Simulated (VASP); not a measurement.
A run of VASP 6.6.1:

The input INCAR:

```
ALGO = Normal
EDIFF = 1E-6
ENCUT = 500
GGA = PS
GGA_COMPAT = False
ISIF = 2
ISMEAR = 0
LASPH = True
LCHARG = False
LREAL = False
LWAVE = False
NBANDS = 23
NELM = 120
PREC = Accurate
SIGMA = 0.05
```

File KPOINTS:

```
k-points
0
Gamma
  4 4 2
```

POSCAR

```
KNaICl
1.0
    4.6031460907      0.0000000000      0.0000000000
    0.0000000000      4.6031460907      0.0000000000
    0.0000000000      0.0000000000      6.6848318089
K Na I Cl
1 1 1 1
Direct
    0.5000000000      0.5000000000      0.5000000000
    0.0000000000      0.0000000000      0.0000000000
    0.5000000000      0.5000000000      0.0000000000
    0.0000000000      0.0000000000      0.5000000000
```

Potentials or basis: VASP PAW PBE potentials, release 64 (K_sv, Na_pv, I, Cl).

Launch:

```bash
$ cat potpaw_PBE.64/K_sv/POTCAR potpaw_PBE.64/Na_pv/POTCAR potpaw_PBE.64/I/POTCAR potpaw_PBE.64/Cl/POTCAR > POTCAR
$ mpirun -np 1 vasp_std > vasp.out
```

Hardware: 1 thread of Intel Xeon 8481C, with other jobs on the host.

**Question.** How long does it take, and how much memory?

**Answer.** It took 44 s on 1 thread of Intel Xeon 8481C, on a shared host, peak memory 0.26 GiB. Counts: scf iterations 14, k points 12.
